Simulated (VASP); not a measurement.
W, 1 atom in the cell. It takes space group Fm-3m (No. 225, cubic). Conventional cell: a = 4.060 Å, b = 4.060 Å, c = 4.060 Å, α = 90.00°, β = 90.00°, γ = 90.00°. Within 3.8 Å of W (site symmetry m-3m) lie 12 W at 2.87 Å. This isn't the form of W at room conditions, which is bcc.

* Program: VASP 6.6.1
* Task: single point
* Functional: PBE0
* Potentials or basis: VASP PAW PBE potentials, release 64 (W_sv)
* Cutoff: 520 eV
* k mesh: 6 × 6 × 6
* Occupations: fermi-dirac, width 0.05 eV
* Spin: no spin polarisation
* Dipole correction: no
* Grid for exact exchange (PRECFOCK): Normal
* Further INCAR settings: ALGO = Normal; EDIFF = 1e-06; NBANDS = 13
* Share of exact exchange: 0.25

Potentials or basis: VASP PAW PBE potentials, release 64 (W_sv).

Launch:

```console
$ cat potpaw_PBE.64/W_sv/POTCAR > POTCAR
$ cp INCAR.step1 INCAR
$ mpirun -np 1 vasp_std > vasp.out
$ cp INCAR.step2 INCAR
$ mpirun -np 1 vasp_std > vasp.out
```

Hardware: 1 thread of Intel(R) Xeon(R) Platinum 8259CL CPU @ 2.50GHz (Skylake/Cascade Lake), on a shared host.

Task: How long does it take, and how much memory?

Result: Wall time 27 min on 1 thread of Intel(R) Xeon(R) Platinum 8259CL CPU @ 2.50GHz (Skylake/Cascade Lake) (shared host), peak memory 0.16 GiB. Counts: k points 16.
